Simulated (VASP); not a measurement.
TiO2, 6 atoms in the cell. Symmetry: P4_2/mnm, No. 136, tetragonal system. Conventional cell: a = 4.489 Å, b = 4.489 Å, c = 2.997 Å, α = 90.00°, β = 90.00°, γ = 90.00°. Within 2.6 Å of Ti (site symmetry mmm) lie 6 O at 1.93 to 1.95 Å. O (site symmetry m2m) has 3 Ti at 1.93 to 1.95 Å and 1 O at 2.49 Å within 2.6 Å. 

* Program: VASP 6.6.1
* Task: single point
* Functional: LDA
* Potentials or basis: VASP PAW LDA potentials, release 64 (Ti_sv, O)
* Cutoff: 520 eV
* k mesh: 8 × 8 × 10
* Occupations: gaussian, width 0.05 eV
* Spin: no spin polarisation
* Dipole correction: no
* Further INCAR settings: ALGO = Normal; EDIFF = 1e-06; NBANDS = 33

Potentials or basis: VASP PAW LDA potentials, release 64 (Ti_sv, O).

Command:

```bash
$ cat potpaw_LDA.64/Ti_sv/POTCAR potpaw_LDA.64/O/POTCAR > POTCAR
$ mpirun -np 1 vasp_std > vasp.out
```

Hardware: 1 thread of Intel(R) Xeon(R) Platinum 8259CL CPU @ 2.50GHz (Skylake/Cascade Lake), on a shared host.

Task: Estimate the wall time of this run.

Result: It took 3.5 min on 1 thread of Intel(R) Xeon(R) Platinum 8259CL CPU @ 2.50GHz (Skylake/Cascade Lake), with other jobs on the host, peak memory 0.25 GiB. Counts: scf iterations 16, k points 90.
